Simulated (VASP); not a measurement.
# Cd4SeS3 (I-42m) in VASP: notebook, part 2 of 3

VASP 6.6.1. Earlier steps stand in the parts before.

## 3. Single point, PBE

This run uses another cell than the first one, of 26.94 Å³/atom.

The input, INCAR:

```
SYSTEM = Cd4SeS3
ALGO     = Normal         ! electronic algorithm
EDIFF    = 1E-6           ! SCF threshold, eV
ENCUT    = 520            ! plane-wave cutoff, eV
GGA      = PE             ! functional
ISIF     = 2              ! what is computed and relaxed
ISMEAR   = 0              ! smearing method
LASPH    = .TRUE.         ! aspherical terms in the spheres
LCHARG   = .FALSE.        ! write CHGCAR
LREAL    = .FALSE.        ! projectors in reciprocal space
LWAVE    = .FALSE.        ! write WAVECAR
NBANDS   = 46             ! bands
NELM     = 100            ! most SCF steps
PREC     = Accurate       ! precision mode
SIGMA    = 0.1            ! smearing width, eV
```

The input, KPOINTS:

```
k-points
0
G
  4 4 4
  0 0 0
```

The input, POSCAR:

```
Cd4SeS3
1.0
   -2.9983988857      2.9983988857      5.9938318520
    2.9983988857     -2.9983988857      5.9938318520
    2.9983988857      2.9983988857     -5.9938318520
Cd Se S
4 1 3
Direct
    0.8855549188      0.3707287808      0.0000000000
    0.3707287808      0.8855549188      0.0000000000
    0.1144450812      0.1144450812      0.4851738620
    0.6292712192      0.6292712192      0.5148261380
    0.5000000000      0.5000000000      0.0000000000
    0.7500000000      0.2500000000      0.5000000000
    0.2500000000      0.7500000000      0.5000000000
    0.0000000000      0.0000000000      0.0000000000
```

Potentials or basis: VASP PAW PBE potentials, release 64 (Cd, Se, S).

Command:

```sh
$ cat potpaw_PBE.64/Cd/POTCAR potpaw_PBE.64/Se/POTCAR potpaw_PBE.64/S/POTCAR > POTCAR
$ mpirun -np 1 vasp_std > vasp.out
```

OUTCAR:

```text
SYSTEM = Cd4SeS3
   EDIFF = 1E-6
   ENCUT = 520
   GGA = PE
   ISIF = 2
   ISMEAR = 0
   LASPH = .TRUE.
   LREAL = .FALSE.
   NELM = 100
   PREC = Accurate

 ion  position               nearest neighbor table
   1  0.886  0.371  0.000-   8 2.57   7 2.58   6 2.58   5 2.67
   2  0.371  0.886  0.000-   8 2.57   6 2.58   7 2.58   5 2.67
   3  0.114  0.114  0.485-   8 2.57   7 2.58   6 2.58   5 2.67
   4  0.629  0.629  0.515-   8 2.57   7 2.58   6 2.58   5 2.67
   5  0.500  0.500  0.000-   4 2.67   1 2.67   2 2.67   3 2.67
   6  0.750  0.250  0.500-   4 2.58   3 2.58   1 2.58   2 2.58
   7  0.250  0.750  0.500-   4 2.58   3 2.58   2 2.58   1 2.58
   8  0.000  0.000  0.000-   1 2.57   2 2.57   3 2.57   4 2.57

  LATTYP: Found a body centered tetragonal cell.
 ALAT       =     5.9967977714
 C/A-ratio  =     1.9990108323

  Lattice vectors:

 A1 = (  -2.9983988857,   2.9983988857,   5.9938318520)
 A2 = (   2.9983988857,  -2.9983988857,   5.9938318520)
 A3 = (   2.9983988857,   2.9983988857,  -5.9938318520)

Analysis of symmetry for initial positions (statically):
=====================================================================
 Subroutine PRICEL returns:
 Original cell was already a primitive cell.

 Routine SETGRP: Setting up the symmetry group for a
 body centered tetragonal supercell.

 Subroutine GETGRP returns: Found  8 space group operations
 (whereof  8 operations were pure point group operations)
 out of a pool of 16 trial point group operations.

The static configuration has the point symmetry D_2d.

Analysis of symmetry for dynamics (positions and initial velocities):
=====================================================================
 Subroutine PRICEL returns:
 Original cell was already a primitive cell.

 Routine SETGRP: Setting up the symmetry group for a
 body centered tetragonal supercell.

 Subroutine GETGRP returns: Found  8 space group operations
 (whereof  8 operations were pure point group operations)
 out of a pool of 16 trial point group operations.

The dynamic configuration has the point symmetry D_2d.

 Subroutine INISYM returns: Found  8 space group operations
 (whereof  8 operations are pure point group operations),
 and found     1 'primitive' translations

----------------------------------------------------------------------------------------

                                     Primitive cell

  volume of cell :     215.5477

  direct lattice vectors                    reciprocal lattice vectors
    -2.998398886  2.998398886  5.993831852     0.000000000  0.166755665  0.083419090
     2.998398886 -2.998398886  5.993831852     0.166755665  0.000000000  0.083419090
     2.998398886  2.998398886 -5.993831852     0.166755665  0.166755665  0.000000000

  length of vectors
     7.342125852  7.342125852  7.342125852     0.186456956  0.186456956  0.235828123

  position of ions in fractional coordinates (direct lattice)
     0.885554919  0.370728781  0.000000000
     0.370728781  0.885554919  0.000000000
[... 49 lines left out ...]
  0.250000  0.250000 -0.000000      8.000000
  0.500000  0.250000 -0.000000     16.000000
 -0.250000  0.250000  0.000000      4.000000
  0.500000  0.500000 -0.000000      2.000000
  0.250000  0.250000  0.250000      2.000000
 -0.250000  0.250000  0.250000      4.000000
  0.500000  0.500000  0.250000      4.000000
 -0.250000  0.500000  0.250000      8.000000
 -0.250000 -0.250000  0.250000      2.000000
  0.500000  0.500000  0.500000      1.000000
   k-points           NKPTS =     13   k-points in BZ     NKDIM =     13   number of bands    NBANDS=     46
   number of dos      NEDOS =    301   number of ions     NIONS =      8
   total plane-waves  NPLWV = 175616
   dimension x,y,z NGX =    56 NGY =   56 NGZ =   56
   dimension x,y,z NGXF=   112 NGYF=  112 NGZF=  112
   ions per type =               4   1   3
   NGX,Y,Z   is equivalent  to a cutoff of  12.68, 12.68, 12.68 a.u.
   NGXF,Y,Z  is equivalent  to a cutoff of  25.36, 25.36, 25.36 a.u.
 SYSTEM =  Cd4SeS3
   PREC   = accura    normal or accurate (medium, high low for compatibility)
   ISTART =      0    job   : 0-new  1-cont  2-samecut
   ICHARG =      2    charge: 1-file 2-atom 10-const
   ISPIN  =      1    spin polarized calculation?
   LNONCOLLINEAR =      F non collinear calculations
   LSORBIT =      F    spin-orbit coupling
   LASPH  =      T    aspherical Exc in radial PAW
   ENCUT  =  520.0 eV  38.22 Ry    6.18 a.u.  13.65 13.65 13.65*2*pi/ulx,y,z
   NELM   =    100;   NELMIN=  2; NELMDL= -5     # of ELM steps
   EDIFF  = 0.1E-05   stopping-criterion for ELM
   LREAL  =      F    real-space projection
   EDIFFG = 0.1E-04   stopping-criterion for IOM
   NSW    =      0    number of steps for IOM
   IBRION =     -1    ionic relax: 0-MD 1-quasi-New 2-CG
   NFREE  =      0    steps in history (QN), initial steepest desc. (CG)
   ISIF   =      2    stress and relaxation
   ISYM   =      2    0-nonsym 1-usesym 2-fastsym
   POTIM  = 0.5000    time-step for ionic-motion
   TEBEG  =    0.0;   TEEND  =   0.0 temperature during run
   PSTRESS=    0.0 pullay stress
   NELECT =      72.0000    total number of electrons
   NUPDOWN=      -1.0000    fix difference up-down
   EMIN   =  10.00;   EMAX   =-10.00  energy-range for DOS
   EFERMI =   0.00;   METHOD = LEGACY
   ISMEAR =     0;   SIGMA  =   0.10  broadening in eV -4-tet -1-fermi 0-gaus
   EFERMI_NEDOS =   21; number of points for ismear=-14 and -15
   IALGO  =     38    algorithm
   IMIX   =      4    mixing-type and parameters
     AMIX     =   0.40;   BMIX     =  1.00
     AMIX_MAG =   1.60;   BMIX_MAG =  1.00
  volume/ion in A,a.u.               =      26.94       181.82
  Fermi-wavevector in a.u.,A,eV,Ry     =   1.135894  2.146529 17.554993  1.290256
  Thomas-Fermi vector in A             =   2.272599
   LORBIT       =      0    0 simple, 1 ext, 2 COOP (PROOUT), +10 PAW based schemes
   GGA     = PE    functional components
   LHFCALC =     F    Hartree Fock is set to
   AEXX    =    0.0000 exact exchange contribution
   IVDW    =     0    specifies the selected vdW correction
   LEPSILON=     F    determine dielectric tensor
   LRPA    =     F    only Hartree local field effects (RPA)
 non-spin polarized calculation
 Gauss-broadening in eV      SIGMA  =   0.10
  energy-cutoff  :      520.00
  volume of cell :      215.55
 maximum number of plane-waves:      5832
 NGX is ok and might be reduce to    56

 number of electron      71.9999996 magnetization

 Free energy of the ion-electron system (eV)
  ---------------------------------------------------
  ext. energy  EPLUGINS =         0.00000000
  ---------------------------------------------------
  free energy    TOTEN  =       -23.91256983 eV

  energy without entropy =      -23.91256983  energy(sigma->0) =      -23.91256983

 E-fermi :   1.2662     XC(G=0):  -8.8510

 val. band max:        0.8121270034   @ k =   0.0000   0.0000   0.0000
 cond. band min:       1.6938446982   @ k =   0.0000   0.0000   0.0000
 fundamental gap:      0.8817176948
 Fermi energy:         1.2661534240

 k-point     1 :       0.0000    0.0000    0.0000
  band No.  band energies     occupation
      1     -11.3307      2.00000
      2     -10.8602      2.00000
      3     -10.8469      2.00000
      4     -10.8396      2.00000
      5      -6.8161      2.00000
      6      -6.8156      2.00000
[... 626 lines left out ...]
     45       8.6831      0.00000
     46       8.7155      0.00000

------------------------ aborting loop because EDIFF is reached ----------------------------------------

  FORCE on cell =-STRESS in cart. coord.  units (eV):
  Direction    XX          YY          ZZ          XY          YZ          ZX
  --------------------------------------------------------------------------------------
  -------------------------------------------------------------------------------------
  Total        0.2699196      0.2699196      0.2625066      0.0000000      0.0000000      0.0000000
  in kB        2.0063268      2.0063268      1.9512256      0.0000000      0.0000000      0.0000000
  external PRESSURE =       1.9879598 kB  Pullay stress =       0.0000000 kB

 VOLUME and BASIS-vectors are now :
 -----------------------------------------------------------------------------
  energy-cutoff  :      520.00
  volume of cell :      215.55
      direct lattice vectors                 reciprocal lattice vectors
    -2.998398886  2.998398886  5.993831852     0.000000000  0.166755665  0.083419090
     2.998398886 -2.998398886  5.993831852     0.166755665  0.000000000  0.083419090
     2.998398886  2.998398886 -5.993831852     0.166755665  0.166755665  0.000000000

 POSITION                                       TOTAL-FORCE (eV/Angst)
 -----------------------------------------------------------------------------------
     -1.54365      1.54365      7.52995         0.006363     -0.006363     -0.013271
      1.54365     -1.54365      7.52995        -0.006363      0.006363     -0.013271
      1.45474      1.45474     -1.53612         0.006363      0.006363      0.013271
      1.54365      1.54365      4.45771        -0.006363     -0.006363      0.013271
      0.00000      0.00000      5.99383        -0.000000      0.000000      0.000000
      0.00000      2.99840      2.99692        -0.000000      0.000000      0.000000
      2.99840      0.00000      2.99692        -0.000000      0.000000      0.000000
      0.00000      0.00000      0.00000        -0.000000      0.000000      0.000000
 -----------------------------------------------------------------------------------
    total drift:                               -0.000009     -0.000009     -0.000008

  FREE ENERGIE OF THE ION-ELECTRON SYSTEM (eV)
  ---------------------------------------------------
  free  energy   TOTEN  =       -23.9125698269 eV

  energy  without entropy=      -23.9125698269  energy(sigma->0) =      -23.91256983
```

Run time: 4.9 min. Hardware: 1 thread of Intel Xeon Platinum 8488C (Sapphire Rapids), shared host; peak memory 0.48 GiB.

Results:

```yaml
Free_energy: -23.9126 eV
Pressure: 0.2 GPa
Largest_force: 0.016 eV/Å
Band_gap_on_the_k_mesh: 0.88 eV
```

Forces in eV/Å, atoms in the order of the input:
```
Cd   0.006 -0.006 -0.013
Cd  -0.006  0.006 -0.013
Cd   0.006  0.006  0.013
Cd  -0.006 -0.006  0.013
Se   0.000  0.000  0.000
S    0.000  0.000  0.000
S    0.000  0.000  0.000
S    0.000  0.000  0.000
```

(Part 2 of 3 ends here.)
